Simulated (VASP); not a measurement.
Ta2N, 3 atoms in the cell. The typed cell holds 3 atoms: a = 3.065 Å, b = 3.186 Å, c = 4.676 Å, α = 90.00°, β = 90.00°, γ = 123.96°.  This cell differs from its parent crystal: engineering shear strain xy -0.0933, normal strain along z -0.0233.

- Program: VASP 6.6.1
- Task: single point
- Functional: LDA
- Potentials or basis: VASP PAW LDA potentials, release 64 (Ta_pv, N)
- Cutoff: 520 eV
- k mesh: 15 × 15 × 8
- Occupations: gaussian, width 0.15 eV
- Spin: no spin polarisation
- Dipole correction: no
- Further INCAR settings: ALGO = Normal; EDIFF = 1e-06; NBANDS = 20

Potentials or basis: VASP PAW LDA potentials, release 64 (Ta_pv, N).

Run with:

```bash
$ cat potpaw_LDA.64/Ta_pv/POTCAR potpaw_LDA.64/N/POTCAR > POTCAR
$ mpirun -np 1 vasp_std > vasp.out
```

Hardware: 1 thread of Intel(R) Xeon(R) 6975P-C (Granite Rapids), with other jobs on the host.

Question: How long does it take, and how much memory?

Answer: It took 3.3 min on 1 thread of Intel(R) Xeon(R) 6975P-C (Granite Rapids), on a shared host, peak memory 0.65 GiB. Counts: scf iterations 14, k points 901.
